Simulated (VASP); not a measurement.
The system is BeRh3.

```xyz
4
Lattice="3.6900 0.0000 0.0000 0.0000 3.6900 0.0000 0.0000 0.0000 3.6900" Properties=species:S:1:pos:R:3 pbc="T T T"
Rh    0.0000    1.8450    1.8450
Rh    1.8450    0.0000    1.8450
Rh    1.8450    1.8450    0.0000
Be    0.0000    0.0000    0.0000
```

Base run:

```yaml
Program: VASP 6.6.1
Functional: RPBE
Potentials_or_basis: VASP PAW PBE potentials, release 64 (Rh_pv, Be)
Cutoff: 600 eV
k_mesh: 5 × 5 × 5
Occupations: fermi-dirac, width 0.1077 eV
Spin: no spin polarisation
```

Its results: band gap on the k mesh zero (an odd number of electrons rules out a gap without spin polarisation); pressure 11.8 GPa.

The run is repeated on the same cell with these changes: functional from RPBE to PBE. What comes out?

Band gap on the k mesh zero (an odd number of electrons rules out a gap without spin polarisation); pressure 7.6 GPa.

PBE binds more tightly than RPBE, so the same cell stands under less pressure.

Caveats: the cell stands under pressure; the PAW data sets were made with another functional, which shifts forces and pressure a little (at least some runs).

Wall-clock times with 4 atoms in the input: PBE single point, 17 s; RPBE single point, 19 s. They ran on one MPI rank of Intel Xeon 8481C. Launch command: `mpirun -np 1 vasp_std > vasp.out`. The times give a sense of scale, and aren't a controlled comparison. The hosts were shared with other jobs.
